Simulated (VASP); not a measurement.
# VO2 (P4_2/mnm) in VASP: single point with PBE+U

Aim: the single point of VO2 with PBE+U.

Everything below comes from runs of VASP 6.6.1. Logs are shortened: lines on timing, memory, paths and dates and some standing lists are left out, and cuts for length are marked.

## (1) The cell of the first run

It takes space group P4_2/mnm (No. 136, tetragonal). Conventional cell: a = 4.382 Å, b = 4.382 Å, c = 2.975 Å, α = 90.00°, β = 90.00°, γ = 90.00°. Within 2.5 Å of V (site symmetry mmm) lie 6 O at 1.85 to 1.94 Å. O (site symmetry m2m) has 3 V at 1.85 to 1.94 Å and 1 O at 2.49 Å within 2.5 Å.

## (2) Single point, PBE+U, collinear spin, ferromagnetic start (9.52 Å³/atom)

INCAR reads:

```
SYSTEM = VO2
PREC = Accurate
ENCUT = 600
EDIFF = 1E-6
ISMEAR = 0
SIGMA = 0.02
LREAL = .FALSE.
LASPH = .TRUE.
NELM = 200
ALGO = Normal
ISIF = 2
LWAVE = .FALSE.
LCHARG = .TRUE.
ISPIN = 2
MAGMOM = 0.95 0.95 0 0 0 0
LORBIT = 11
LMAXMIX = 4
LDAU = .TRUE.
LDAUTYPE = 2
LDAUL = 2 -1
LDAUU = 3.25 0
LDAUJ = 0 0
LDAUPRINT = 1
GGA = PE
LELF = .TRUE.
LVHAR = .TRUE.
NBANDS = 38
GGA_COMPAT = .FALSE.
```

KPOINTS reads:

```
Automatic mesh
0
G
  6 6 10
  0 0 0
```

POSCAR reads:

```
VO2
1.0
    4.3822467736      0.0000000000      0.0000000000
    0.0000000000      4.3823216079      0.0000000000
    0.0000000000      0.0000000000      2.9750618817
V O
2 4
Direct
    0.0000000000      0.0000000000      0.5000000000
    0.5000000000      0.5000000000      0.0000000000
    0.2989256791      0.2989481329      0.5000000000
    0.7010743209      0.7010518671      0.5000000000
    0.2010743209      0.7989481329      0.0000000000
    0.7989256791      0.2010518671      0.0000000000
```

Potentials or basis: VASP PAW PBE potentials, release 64 (V_sv, O).

Started as:

```console
> cat potpaw_PBE.64/V_sv/POTCAR potpaw_PBE.64/O/POTCAR > POTCAR
> mpirun -np 1 vasp_std > vasp.out
```

OUTCAR:

```text
SYSTEM = VO2
   PREC = Accurate
   ENCUT = 600
   EDIFF = 1E-6
   ISMEAR = 0
   LREAL = .FALSE.
   LASPH = .TRUE.
   NELM = 200
   ISIF = 2
   ISPIN = 2
   LORBIT = 11
   GGA = PE

 ion  position               nearest neighbor table
   1  0.000  0.000  0.500-   3 1.85   4 1.85   5 1.94   6 1.94   5 1.94   6 1.94
   2  0.500  0.500  0.000-   5 1.85   6 1.85   3 1.94   4 1.94   3 1.94   4 1.94
   3  0.299  0.299  0.500-   1 1.85   2 1.94   2 1.94
   4  0.701  0.701  0.500-   1 1.85   2 1.94   2 1.94
   5  0.201  0.799  0.000-   2 1.85   1 1.94   1 1.94
   6  0.799  0.201  0.000-   2 1.85   1 1.94   1 1.94

  LATTYP: Found a simple orthorhombic cell.
 ALAT       =     2.9750618817
 B/A-ratio  =     1.4729934865
 C/A-ratio  =     1.4730186403

  Lattice vectors:

 A1 = (   0.0000000000,   0.0000000000,   2.9750618817)
 A2 = (   4.3822467736,   0.0000000000,   0.0000000000)
 A3 = (   0.0000000000,   4.3823216079,   0.0000000000)

Analysis of symmetry for initial positions (statically):
=====================================================================
 Subroutine PRICEL returns:
 Original cell was already a primitive cell.

 Routine SETGRP: Setting up the symmetry group for a
 simple orthorhombic supercell.

 Subroutine GETGRP returns: Found  8 space group operations
 (whereof  4 operations were pure point group operations)
 out of a pool of  8 trial point group operations.

The static configuration has the point symmetry C_2h.
 The point group associated with its full space group is D_2h.

Analysis of symmetry for dynamics (positions and initial velocities):
=====================================================================
 Subroutine PRICEL returns:
 Original cell was already a primitive cell.

 Routine SETGRP: Setting up the symmetry group for a
 simple orthorhombic supercell.

 Subroutine GETGRP returns: Found  8 space group operations
 (whereof  4 operations were pure point group operations)
 out of a pool of  8 trial point group operations.

The dynamic configuration has the point symmetry C_2h.
 The point group associated with its full space group is D_2h.

Analysis of structural, dynamic, and magnetic symmetry:
=====================================================================
 Subroutine PRICEL returns:
 Original cell was already a primitive cell.

 Routine SETGRP: Setting up the symmetry group for a
 simple orthorhombic supercell.

 Subroutine GETGRP returns: Found  8 space group operations
 (whereof  4 operations were pure point group operations)
 out of a pool of  8 trial point group operations.

The overall configuration has the point symmetry C_2h.
 The point group associated with its full space group is D_2h.

 Subroutine INISYM returns: Found  8 space group operations
 (whereof  4 operations are pure point group operations),
 and found     1 'primitive' translations

----------------------------------------------------------------------------------------

                                     Primitive cell

  volume of cell :      57.1343

  direct lattice vectors                    reciprocal lattice vectors
     4.382246774  0.000000000  0.000000000     0.228193448  0.000000000  0.000000000
     0.000000000  4.382321608  0.000000000     0.000000000  0.228189551  0.000000000
     0.000000000  0.000000000  2.975061882     0.000000000  0.000000000  0.336127462

  length of vectors
[... 157 lines left out ...]
  o =  0.1338  v =  0.0000  0.0000  0.0000  0.0000  0.0000  0.0001  0.0000  0.0001  0.0000  1.0000      0.0000  0.0000  0.0000  0.0000  0.0000  0.0000  0.0000  0.0000  0.0000  0.0000
  o =  0.1487  v =  0.0000 -0.7072 -0.0000 -0.7071 -0.0000  0.0000  0.0000  0.0000  0.0000  0.0000      0.0000  0.0000  0.0000  0.0000  0.0000  0.0000  0.0000  0.0000  0.0000  0.0000
  o =  0.1737  v =  0.0000 -0.0000 -0.0001 -0.0000  1.0000  0.0000  0.0000  0.0000  0.0000  0.0000      0.0000  0.0000  0.0000  0.0000  0.0000  0.0000  0.0000  0.0000  0.0000  0.0000
  o =  0.2788  v =  0.0000  0.0000  0.0000  0.0000  0.0000 -0.0000  0.7071 -0.0000 -0.7071  0.0000      0.0000  0.0000  0.0000  0.0000  0.0000  0.0000  0.0000  0.0000  0.0000  0.0000
  o =  0.2971  v = -0.0000  0.7071  0.0000 -0.7072 -0.0000  0.0000  0.0000  0.0000  0.0000  0.0000      0.0000  0.0000  0.0000  0.0000  0.0000  0.0000  0.0000  0.0000  0.0000  0.0000
  o =  0.3283  v =  0.0000  0.0000  0.0000  0.0000  0.0000 -0.8330 -0.0000  0.5533  0.0000  0.0001      0.0000  0.0000  0.0000  0.0000  0.0000  0.0000  0.0000  0.0000  0.0000  0.0000
  o =  0.3960  v = -0.8377 -0.0000  0.5461  0.0000  0.0001  0.0000  0.0000  0.0000  0.0000  0.0000      0.0000  0.0000  0.0000  0.0000  0.0000  0.0000  0.0000  0.0000  0.0000  0.0000
  o =  0.9282  v = -0.5461  0.0000 -0.8377 -0.0000 -0.0000  0.0000  0.0000  0.0000  0.0000  0.0000      0.0000  0.0000  0.0000  0.0000  0.0000  0.0000  0.0000  0.0000  0.0000  0.0000

atom =   2  type =  1  l = 2

 onsite density matrix

spin component  1

  0.5547  0.0000 -0.2435  0.0000 -0.0000
  0.0000  0.2229  0.0000  0.0742  0.0000
 -0.2435  0.0000  0.7695  0.0000  0.0000
  0.0000  0.0742  0.0000  0.2229  0.0000
 -0.0000  0.0000  0.0000  0.0000  0.1737

spin component  2

  0.2464  0.0000  0.1233  0.0000  0.0000
  0.0000  0.1978  0.0000  0.0809  0.0000
  0.1233  0.0000  0.1426  0.0000  0.0000
  0.0000  0.0809  0.0000  0.1978  0.0000
  0.0000  0.0000  0.0000  0.0000  0.1338

 occupancies and eigenvectors

  o =  0.0607  v =  0.0000  0.0000  0.0000  0.0000  0.0000 -0.5533  0.0000  0.8330 -0.0000 -0.0002      0.0000  0.0000  0.0000  0.0000  0.0000  0.0000  0.0000  0.0000  0.0000  0.0000
  o =  0.1169  v =  0.0000  0.0000  0.0000  0.0000  0.0000 -0.0000 -0.7071  0.0000  0.7071 -0.0000      0.0000  0.0000  0.0000  0.0000  0.0000  0.0000  0.0000  0.0000  0.0000  0.0000
  o =  0.1338  v =  0.0000  0.0000  0.0000  0.0000  0.0000 -0.0001 -0.0000  0.0001  0.0000  1.0000      0.0000  0.0000  0.0000  0.0000  0.0000  0.0000  0.0000  0.0000  0.0000  0.0000
  o =  0.1487  v = -0.0000  0.7072  0.0000 -0.7071 -0.0000  0.0000  0.0000  0.0000  0.0000  0.0000      0.0000  0.0000  0.0000  0.0000  0.0000  0.0000  0.0000  0.0000  0.0000  0.0000
  o =  0.1737  v = -0.0000  0.0000 -0.0001 -0.0000  1.0000  0.0000  0.0000  0.0000  0.0000  0.0000      0.0000  0.0000  0.0000  0.0000  0.0000  0.0000  0.0000  0.0000  0.0000  0.0000
  o =  0.2788  v =  0.0000  0.0000  0.0000  0.0000  0.0000 -0.0000 -0.7071  0.0000 -0.7071  0.0000      0.0000  0.0000  0.0000  0.0000  0.0000  0.0000  0.0000  0.0000  0.0000  0.0000
  o =  0.2971  v =  0.0000 -0.7071  0.0000 -0.7072 -0.0000  0.0000  0.0000  0.0000  0.0000  0.0000      0.0000  0.0000  0.0000  0.0000  0.0000  0.0000  0.0000  0.0000  0.0000  0.0000
  o =  0.3283  v =  0.0000  0.0000  0.0000  0.0000  0.0000 -0.8330  0.0000 -0.5533  0.0000 -0.0001      0.0000  0.0000  0.0000  0.0000  0.0000  0.0000  0.0000  0.0000  0.0000  0.0000
  o =  0.3960  v = -0.8377 -0.0000 -0.5461 -0.0000 -0.0001  0.0000  0.0000  0.0000  0.0000  0.0000      0.0000  0.0000  0.0000  0.0000  0.0000  0.0000  0.0000  0.0000  0.0000  0.0000
  o =  0.9282  v = -0.5461  0.0000  0.8377  0.0000  0.0000  0.0000  0.0000  0.0000  0.0000  0.0000      0.0000  0.0000  0.0000  0.0000  0.0000  0.0000  0.0000  0.0000  0.0000  0.0000

 number of electron      50.0000024 magnetization       2.0001115

 Free energy of the ion-electron system (eV)
  ---------------------------------------------------
  ext. energy  EPLUGINS =         0.00000000
  ---------------------------------------------------
  free energy    TOTEN  =       -46.30958677 eV

  energy without entropy =      -46.30958677  energy(sigma->0) =      -46.30958677

 E-fermi :   5.9021     XC(G=0): -11.9740

 val. band max:        5.7726335103   @ k =   0.1667   0.1667   0.2000
 cond. band min:       6.8238272932   @ k =   0.0000   0.5000   0.5000
 fundamental gap:      1.0511937829
 Fermi energy:         5.9021134350

 spin component 1

 k-point     1 :       0.0000    0.0000    0.0000
  band No.  band energies     occupation
      1     -59.6691      1.00000
      2     -59.6563      1.00000
      3     -33.7244      1.00000
      4     -33.7244      1.00000
      5     -33.3315      1.00000
      6     -33.3077      1.00000
[... 1913 lines left out ...]
     36      16.9037      0.00000
     37      19.7680      0.00000

 [... further k-points ...]

 [bands above 37 left out]

------------------------ aborting loop because EDIFF is reached ----------------------------------------

  FORCE on cell =-STRESS in cart. coord.  units (eV):
  Direction    XX          YY          ZZ          XY          YZ          ZX
  --------------------------------------------------------------------------------------
  -------------------------------------------------------------------------------------
  Total        7.4005531      7.4011494      7.3030168     -0.0000000      0.0000000      0.0000000
  in kB      207.5284700    207.5451907    204.7933266     -0.0000000      0.0000000      0.0000000
  external PRESSURE =     206.6223291 kB  Pullay stress =       0.0000000 kB

 VOLUME and BASIS-vectors are now :
 -----------------------------------------------------------------------------
  energy-cutoff  :      600.00
  volume of cell :       57.13
      direct lattice vectors                 reciprocal lattice vectors
     4.382246774  0.000000000  0.000000000     0.228193448  0.000000000  0.000000000
     0.000000000  4.382321608  0.000000000     0.000000000  0.228189551  0.000000000
     0.000000000  0.000000000  2.975061882     0.000000000  0.000000000  0.336127462

 POSITION                                       TOTAL-FORCE (eV/Angst)
 -----------------------------------------------------------------------------------
      0.00000      0.00000      1.48753         0.000000      0.000000      0.000000
      2.19112      2.19116      0.00000         0.000000      0.000000      0.000000
      1.30997      1.31009      1.48753         0.043689      0.043678     -0.000000
      3.07228      3.07223      1.48753        -0.043689     -0.043678      0.000000
      0.88116      3.50125      0.00000        -0.043689      0.043678      0.000000
      3.50109      0.88107      0.00000         0.043689     -0.043678     -0.000000
 -----------------------------------------------------------------------------------
    total drift:                               -0.000000      0.000000      0.000000

  FREE ENERGIE OF THE ION-ELECTRON SYSTEM (eV)
  ---------------------------------------------------
  free  energy   TOTEN  =       -46.3095867728 eV

  energy  without entropy=      -46.3095867728  energy(sigma->0) =      -46.30958677

 total charge

# of ion       s       p       d       tot
------------------------------------------
    1        2.304   6.372   2.827  11.503
    2        2.304   6.372   2.827  11.503
    3        1.570   3.532   0.000   5.102
    4        1.570   3.532   0.000   5.102
    5        1.570   3.532   0.000   5.102
    6        1.570   3.532   0.000   5.102
--------------------------------------------------
tot         10.887  26.873   5.654  43.414

 magnetization (x)

# of ion       s       p       d       tot
------------------------------------------
    1        0.015   0.014   1.023   1.052
    2        0.015   0.014   1.023   1.052
    3       -0.002  -0.037   0.000  -0.039
    4       -0.002  -0.037   0.000  -0.039
    5       -0.002  -0.037   0.000  -0.039
    6       -0.002  -0.037   0.000  -0.039
--------------------------------------------------
tot          0.023  -0.121   2.046   1.947
```

It took 10 min on 1 thread of Intel Xeon 8259CL, shared host; peak memory 0.44 GiB.

What came out:

| Item | Value |
| --- | --- |
| Free energy | -46.3096 eV |
| Pressure | 20.7 GPa |
| Largest force | 0.062 eV/Å |
| Band gap on the k mesh | 1.05 eV (least direct gap 1.28 eV) |
| Net moment | 2.00 μB per cell |
| Site moments | V +1.05; O -0.04 μB |
| Valence electrons inside the program's atomic spheres | V 11.50; O 5.10 |

Forces on the atoms (eV/Å):
```
V    0.000  0.000  0.000
V    0.000  0.000  0.000
O    0.044  0.044  0.000
O   -0.044 -0.044  0.000
O   -0.044  0.044  0.000
O    0.044 -0.044  0.000
```

Eigenvalues of the final occupation matrices:
| site | spin | trace | eigenvalues |
| --- | --- | --- | --- |
| site 1 d | 1 | 1.94 | 0.15 0.17 0.30 0.40 0.93 |
| site 1 d | 2 | 0.92 | 0.06 0.12 0.13 0.28 0.33 |
| site 2 d | 1 | 1.94 | 0.15 0.17 0.30 0.40 0.93 |
| site 2 d | 2 | 0.92 | 0.06 0.12 0.13 0.28 0.33 |

Caveat: the cell stands under pressure. The state reached can hang on the start; a lower one may exist.
